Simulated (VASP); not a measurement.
# Ti14GeN16 (a cell with a defect) in VASP: single point with PBE

Aim: the single point of Ti14GeN16 (a cell with a defect) with PBE.

Program: VASP 6.6.1. These are calculated values, not measurements. Logs are shortened: lines on timing, memory, paths and dates and some standing lists are left out, and cuts for length are marked.

### Step 1. The cell of the first run

The cell holds a defect, 31 atoms: a = 7.355 Å, b = 7.355 Å, c = 7.355 Å, α = 109.47°, β = 109.47°, γ = 109.47°.

### Step 2. Single point, PBE

Contents of INCAR:

```
SYSTEM = Ti14GeN16
PREC = Accurate ; ENCUT = 520
EDIFF = 1E-6 ; ISMEAR = 1
SIGMA = 0.1 ; LREAL = Auto
LASPH = .TRUE. ; NELM = 120
ALGO = Normal ; ISIF = 2
LWAVE = .FALSE. ; LCHARG = .FALSE.
GGA = PE ; NBANDS = 152
GGA_COMPAT = .FALSE.
```

Contents of KPOINTS:

```
Automatic mesh
0
G
  2 2 2
  0 0 0
```

Contents of POSCAR:

```
Ti14GeN16
1.0
   -4.2465873400      4.2465873400      4.2465873400
    4.2465873400     -4.2465873400      4.2465873400
    4.2465873400      4.2465873400     -4.2465873400
Ge Ti N
1 14 16
Direct
    0.2303783800      0.4584535100      0.2285903200
   -0.0145968300      0.2424283600      0.7344399500
    0.0038664400      0.5032166800      0.4998432800
    0.0005453400      0.7529940800      0.2442265800
    0.2411618200      0.0048036700      0.7641285800
    0.2592858200      0.2427516900      0.5069781500
    0.2459496300      0.7527079800     -0.0015729600
    0.4868186400     -0.0287081200      0.4849508300
    0.5084837200      0.2424223900      0.2575055000
    0.5016866800      0.5032623500      0.0020580400
    0.5092679000      0.7530158100      0.7529519000
    0.7659050000      0.0047283000      0.2393170100
    0.7362697500      0.2427574600     -0.0160470800
    0.7613185200      0.5204102400      0.7595493100
    0.7547761200      0.7527257700      0.5072498500
    0.0007918700     -0.0007205500      0.4989822000
   -0.0044986800      0.2542229700      0.2591938100
    0.0000969600      0.5014122600     -0.0016985900
   -0.0004351400      0.7420805300      0.7430016900
    0.2547863100     -0.0020507500      0.2529974500
    0.2610394800      0.2543103800     -0.0062548100
    0.2493963600      0.4965078900      0.7476115000
    0.2457775000      0.7430576000      0.4977637100
    0.5007847500     -0.0007209200     -0.0010155300
    0.5010458300      0.2470683300      0.7464983500
    0.5036189200      0.5014118300      0.5018233000
    0.4995671600      0.7430331100      0.2439437900
    0.7454478200     -0.0020497300      0.7436566500
    0.7482757700      0.2470655200      0.4992675900
    0.7493815700      0.4965077100      0.2476046800
    0.7448461700      0.7421248600     -0.0022337400
```

Potentials or basis: VASP PAW PBE potentials, release 64 (Ge_d, Ti_sv, N).

Started as:

```
> cat potpaw_PBE.64/Ge_d/POTCAR potpaw_PBE.64/Ti_sv/POTCAR potpaw_PBE.64/N/POTCAR > POTCAR
> mpirun -np 1 vasp_std > vasp.out
```

OUTCAR:

```text
SYSTEM = Ti14GeN16
   PREC = Accurate
   ENCUT = 520
   EDIFF = 1E-6
   ISMEAR = 1
   LREAL = Auto
   LASPH = .TRUE.
   NELM = 120
   ISIF = 2
   GGA = PE

 ion  position               nearest neighbor table
   1  0.230  0.458  0.229-  21 2.01  17 2.01  26 2.15  18 2.15  23 2.29  27 2.29
   2  0.985  0.242  0.734-  29 2.03  28 2.10  16 2.10  22 2.15  18 2.16  21 2.22
   3  0.004  0.503  0.500-  17 2.05  23 2.05  19 2.07  22 2.12  30 2.12  29 2.17
   4  0.001  0.753  0.244-  20 2.08  31 2.09  18 2.11  16 2.13  23 2.16  30 2.17  14 2.91
   5  0.241  0.005  0.764-  21 1.96  19 2.06  16 2.13  24 2.13  25 2.21  23 2.26
   6  0.259  0.243  0.507-  25 2.03  20 2.10  16 2.10  22 2.14  26 2.16  17 2.22
   7  0.246  0.753  0.998-  20 2.09  19 2.09  18 2.11  24 2.13  27 2.16  22 2.17  14 2.91
   8  0.487  0.971  0.485-  27 2.05  23 2.05  20 2.09  28 2.09  29 2.22  25 2.22
   9  0.508  0.242  0.258-  29 2.03  20 2.10  24 2.10  30 2.15  26 2.16  21 2.22
  10  0.502  0.503  0.002-  21 2.05  27 2.05  31 2.07  22 2.12  30 2.12  25 2.17
  11  0.509  0.753  0.753-  28 2.08  31 2.09  26 2.11  24 2.13  23 2.16  22 2.17  14 2.91
  12  0.766  0.005  0.239-  17 1.96  31 2.06  16 2.13  24 2.13  29 2.21  27 2.26
  13  0.736  0.243  0.984-  25 2.03  28 2.10  24 2.10  30 2.14  18 2.16  17 2.22
  14  0.761  0.520  0.760-  31 2.03  19 2.03  26 2.11  18 2.11  25 2.21  29 2.21  15 2.91   7 2.91
                            11 2.91   4 2.91
  15  0.755  0.753  0.507-  28 2.09  19 2.09  26 2.11  16 2.13  27 2.16  30 2.17  14 2.91
  16  0.001  0.999  0.499-   6 2.10   2 2.10   4 2.13  15 2.13   5 2.13  12 2.13
  17  0.996  0.254  0.259-  12 1.96   1 2.01   3 2.05  13 2.22   6 2.22
  18  0.000  0.501  0.998-   7 2.11   4 2.11  14 2.11   1 2.15  13 2.16   2 2.16
  19  1.000  0.742  0.743-  14 2.03   5 2.06   3 2.07   7 2.09  15 2.09
  20  0.255  0.998  0.253-   4 2.08   7 2.09   8 2.09   9 2.10   6 2.10
  21  0.261  0.254  0.994-   5 1.96   1 2.01  10 2.05   2 2.22   9 2.22
  22  0.249  0.497  0.748-  10 2.12   3 2.12   6 2.14   2 2.15   7 2.17  11 2.17
  23  0.246  0.743  0.498-   8 2.05   3 2.05   4 2.16  11 2.16   5 2.26   1 2.29
  24  0.501  0.999  0.999-   9 2.10  13 2.10  11 2.13   7 2.13   5 2.13  12 2.13
  25  0.501  0.247  0.746-   6 2.03  13 2.03  10 2.17   5 2.21  14 2.21   8 2.22
  26  0.504  0.501  0.502-  15 2.11  11 2.11  14 2.11   1 2.15   6 2.16   9 2.16
  27  0.500  0.743  0.244-   8 2.05  10 2.05   7 2.16  15 2.16  12 2.26   1 2.29
  28  0.745  0.998  0.744-  11 2.08  15 2.09   8 2.09   2 2.10  13 2.10
  29  0.748  0.247  0.499-   9 2.03   2 2.03   3 2.17  12 2.21  14 2.21   8 2.22
  30  0.749  0.497  0.248-  10 2.12   3 2.12  13 2.14   9 2.15  15 2.17   4 2.17
  31  0.745  0.742  0.998-  14 2.03  12 2.06  10 2.07  11 2.09   4 2.09

  LATTYP: Found a body centered cubic cell.
 ALAT       =     8.4931746800

  Lattice vectors:

 A1 = (  -4.2465873400,   4.2465873400,   4.2465873400)
 A2 = (   4.2465873400,  -4.2465873400,   4.2465873400)
 A3 = (   4.2465873400,   4.2465873400,  -4.2465873400)

Analysis of symmetry for initial positions (statically):
=====================================================================
 Subroutine PRICEL returns:
 Original cell was already a primitive cell.

 Routine SETGRP: Setting up the symmetry group for a
 body centered cubic supercell.

 Subroutine GETGRP returns: Found  1 space group operations
 (whereof  1 operations were pure point group operations)
 out of a pool of 48 trial point group operations.

The static configuration has the point symmetry C_1 .

Analysis of symmetry for dynamics (positions and initial velocities):
=====================================================================
 Subroutine PRICEL returns:
 Original cell was already a primitive cell.

 Routine SETGRP: Setting up the symmetry group for a
 body centered cubic supercell.

 Subroutine GETGRP returns: Found  1 space group operations
 (whereof  1 operations were pure point group operations)
 out of a pool of 48 trial point group operations.

The dynamic configuration has the point symmetry C_1 .

 Subroutine INISYM returns: Found  1 space group operations
 (whereof  1 operations are pure point group operations),
 and found     1 'primitive' translations

----------------------------------------------------------------------------------------

                                     Primitive cell

  volume of cell :     306.3234

  direct lattice vectors                    reciprocal lattice vectors
    -4.246587340  4.246587340  4.246587340     0.000000000  0.117741603  0.117741603
[... 78 lines left out ...]
 Grid dimensions read from file:
 generate k-points for:    2    2    2

 Generating k-lattice:

  Cartesian coordinates                     Fractional coordinates (reciprocal lattice)
     0.000000000  0.058870801  0.058870801     0.500000000  0.000000000  0.000000000
     0.058870801  0.000000000  0.058870801     0.000000000  0.500000000  0.000000000
     0.058870801  0.058870801  0.000000000     0.000000000  0.000000000  0.500000000

  Length of vectors
     0.083255886  0.083255886  0.083255886

  Shift w.r.t. Gamma in fractional coordinates (k-lattice)
     0.000000000  0.000000000  0.000000000

 Subroutine IBZKPT returns following result:
 ===========================================

 Found      8 irreducible k-points:

 Following reciprocal coordinates:
            Coordinates               Weight
  0.000000  0.000000  0.000000      1.000000
  0.500000  0.000000  0.000000      1.000000
  0.000000  0.500000  0.000000      1.000000
  0.000000  0.000000  0.500000      1.000000
  0.500000 -0.000000  0.500000      1.000000
  0.500000  0.500000  0.000000      1.000000
 -0.000000  0.500000  0.500000      1.000000
  0.500000  0.500000  0.500000      1.000000
   k-points           NKPTS =      8   k-points in BZ     NKDIM =      8   number of bands    NBANDS=    152
   number of dos      NEDOS =    301   number of ions     NIONS =     31
   total plane-waves  NPLWV = 175616
   dimension x,y,z NGX =    56 NGY =   56 NGZ =   56
   dimension x,y,z NGXF=   112 NGYF=  112 NGZF=  112
   ions per type =               1  14  16
   NGX,Y,Z   is equivalent  to a cutoff of  12.66, 12.66, 12.66 a.u.
   NGXF,Y,Z  is equivalent  to a cutoff of  25.31, 25.31, 25.31 a.u.
 SYSTEM =  Ti14GeN16
   PREC   = accura    normal or accurate (medium, high low for compatibility)
   ISTART =      0    job   : 0-new  1-cont  2-samecut
   ICHARG =      2    charge: 1-file 2-atom 10-const
   ISPIN  =      1    spin polarized calculation?
   LNONCOLLINEAR =      F non collinear calculations
   LSORBIT =      F    spin-orbit coupling
   LASPH  =      T    aspherical Exc in radial PAW
   ENCUT  =  520.0 eV  38.22 Ry    6.18 a.u.  13.68 13.68 13.68*2*pi/ulx,y,z
   NELM   =    120;   NELMIN=  2; NELMDL= -5     # of ELM steps
   EDIFF  = 0.1E-05   stopping-criterion for ELM
   LREAL  =      T    real-space projection
   EDIFFG = 0.1E-04   stopping-criterion for IOM
   NSW    =      0    number of steps for IOM
   IBRION =     -1    ionic relax: 0-MD 1-quasi-New 2-CG
   NFREE  =      0    steps in history (QN), initial steepest desc. (CG)
   ISIF   =      2    stress and relaxation
   ISYM   =      2    0-nonsym 1-usesym 2-fastsym
   POTIM  = 0.5000    time-step for ionic-motion
   TEBEG  =    0.0;   TEEND  =   0.0 temperature during run
   PSTRESS=    0.0 pullay stress
   NELECT =     262.0000    total number of electrons
   NUPDOWN=      -1.0000    fix difference up-down
   EMIN   =  10.00;   EMAX   =-10.00  energy-range for DOS
   EFERMI =   0.00;   METHOD = LEGACY
   ISMEAR =     1;   SIGMA  =   0.10  broadening in eV -4-tet -1-fermi 0-gaus
   EFERMI_NEDOS =   21; number of points for ismear=-14 and -15
   IALGO  =     38    algorithm
   IMIX   =      4    mixing-type and parameters
     AMIX     =   0.40;   BMIX     =  1.00
     AMIX_MAG =   1.60;   BMIX_MAG =  1.00
  volume/ion in A,a.u.               =       9.88        66.68
  Fermi-wavevector in a.u.,A,eV,Ry     =   1.553991  2.936617 32.856552  2.414888
  Thomas-Fermi vector in A             =   2.658142
   LORBIT       =      0    0 simple, 1 ext, 2 COOP (PROOUT), +10 PAW based schemes
   GGA     = PE    functional components
   LHFCALC =     F    Hartree Fock is set to
   AEXX    =    0.0000 exact exchange contribution
   IVDW    =     0    specifies the selected vdW correction
   LEPSILON=     F    determine dielectric tensor
   LRPA    =     F    only Hartree local field effects (RPA)
 non-spin polarized calculation
 Methfessel and Paxton  Order N= 1 SIGMA  =   0.10
  energy-cutoff  :      520.00
  volume of cell :      306.32
 maximum number of plane-waves:      8272
 NGX is ok and might be reduce to    56
   NGX = 27   NGY = 27   NGZ = 27

 number of electron     262.0000009 magnetization

 Free energy of the ion-electron system (eV)
  ---------------------------------------------------
  ext. energy  EPLUGINS =         0.00000000
  ---------------------------------------------------
  free energy    TOTEN  =      -293.69821622 eV

  energy without entropy =     -293.70253883  energy(sigma->0) =     -293.69965709

 E-fermi :  10.3273     XC(G=0): -12.7036

 val. band max:       10.3171342299   @ k =   0.5000  -0.0000   0.5000
 cond. band min:      10.4014093927   @ k =   0.5000  -0.0000   0.5000
 fundamental gap:      0.0842751628
 Fermi energy:        10.3273443478

 k-point     1 :       0.0000    0.0000    0.0000
  band No.  band energies     occupation
      1     -47.4209      2.00000
      2     -47.3836      2.00000
      3     -47.3628      2.00000
      4     -47.3402      2.00000
      5     -47.3391      2.00000
      6     -47.3361      2.00000
[... 1157 lines left out ...]
    142      11.6296     -0.00000
    143      11.7292     -0.00000
 [bands above 143 left out]

------------------------ aborting loop because EDIFF is reached ----------------------------------------

  FORCE on cell =-STRESS in cart. coord.  units (eV):
  Direction    XX          YY          ZZ          XY          YZ          ZX
  --------------------------------------------------------------------------------------
  -------------------------------------------------------------------------------------
  Total        1.9954408      3.2988190      1.9842492     -0.0030960      0.0022660     -0.8096487
  in kB       10.4368458     17.2539645     10.3783095     -0.0161934      0.0118518     -4.2347428
  external PRESSURE =      12.6897066 kB  Pullay stress =       0.0000000 kB

 VOLUME and BASIS-vectors are now :
 -----------------------------------------------------------------------------
  energy-cutoff  :      520.00
  volume of cell :      306.32
      direct lattice vectors                 reciprocal lattice vectors
    -4.246587340  4.246587340  4.246587340     0.000000000  0.117741603  0.117741603
     4.246587340 -4.246587340  4.246587340     0.117741603  0.000000000  0.117741603
     4.246587340  4.246587340 -4.246587340     0.117741603  0.117741603  0.000000000

 POSITION                                       TOTAL-FORCE (eV/Angst)
 -----------------------------------------------------------------------------------
      1.93927      0.00219      1.95446        -0.246928     -0.001119     -0.242946
     -0.03624      6.27397      2.09523        -0.112817      0.003316     -0.248736
      4.24316      0.00209      0.03074         0.049130     -0.003155     -0.550793
      4.23247     -2.15821      2.16284         0.261013     -0.378992      0.093335
      2.24122      4.24865     -2.20042        -0.801460      0.000560      0.087779
      2.08271      2.22314     -0.02098        -0.261665     -0.005653     -0.113032
[... 23 lines left out ...]
     -0.02238      2.12533      4.23930         0.099875      0.000319      0.102553
      4.22555      4.24866      2.07745         0.176498     -0.000179      0.449902
 -----------------------------------------------------------------------------------
    total drift:                               -0.018439      0.010103     -0.034965

  FREE ENERGIE OF THE ION-ELECTRON SYSTEM (eV)
  ---------------------------------------------------
  free  energy   TOTEN  =      -293.6982162153 eV

  energy  without entropy=     -293.7025388312  energy(sigma->0) =     -293.69965709
```

It took 21 min on 1 thread of Intel Xeon Platinum 8259CL at 2.50GHz (Skylake/Cascade Lake), shared host; peak memory 0.57 GiB.

Results:

| Item | Value |
| --- | --- |
| Free energy | -293.6982 eV |
| Pressure | 1.3 GPa |
| Largest force | 1.432 eV/Å |
| Band gap on the k mesh | zero (filled and empty bands touch) |

Forces on the atoms (eV/Å):
```
Ge  -0.247 -0.001 -0.243
Ti  -0.113  0.003 -0.249
Ti   0.049 -0.003 -0.551
Ti   0.261 -0.379  0.093
Ti  -0.801  0.001  0.088
Ti  -0.262 -0.006 -0.113
Ti   0.093 -0.369  0.260
Ti   1.010  0.003  1.016
Ti  -0.115 -0.002 -0.250
Ti  -0.540 -0.002  0.032
Ti   0.263  0.378  0.095
Ti   0.099  0.005 -0.794
Ti  -0.266  0.001 -0.111
Ti  -0.525 -0.001 -0.533
Ti   0.097  0.377  0.256
N    0.029 -0.001  0.026
N   -0.205  0.001  0.967
N   -0.248  0.722 -0.247
N    0.447 -0.001  0.178
N    0.002  0.210  0.002
N    0.961  0.000 -0.211
N    0.100 -0.002  0.102
N   -0.346  0.000  0.276
N    0.028  0.000  0.027
N    0.116  0.000 -0.190
N   -0.248 -0.725 -0.247
N    0.277  0.000 -0.346
N    0.002 -0.212  0.002
N   -0.195  0.000  0.112
N    0.100  0.000  0.103
N    0.176  0.000  0.450
```

Caveat: the k points lie up to 0.52 Å⁻¹ apart.
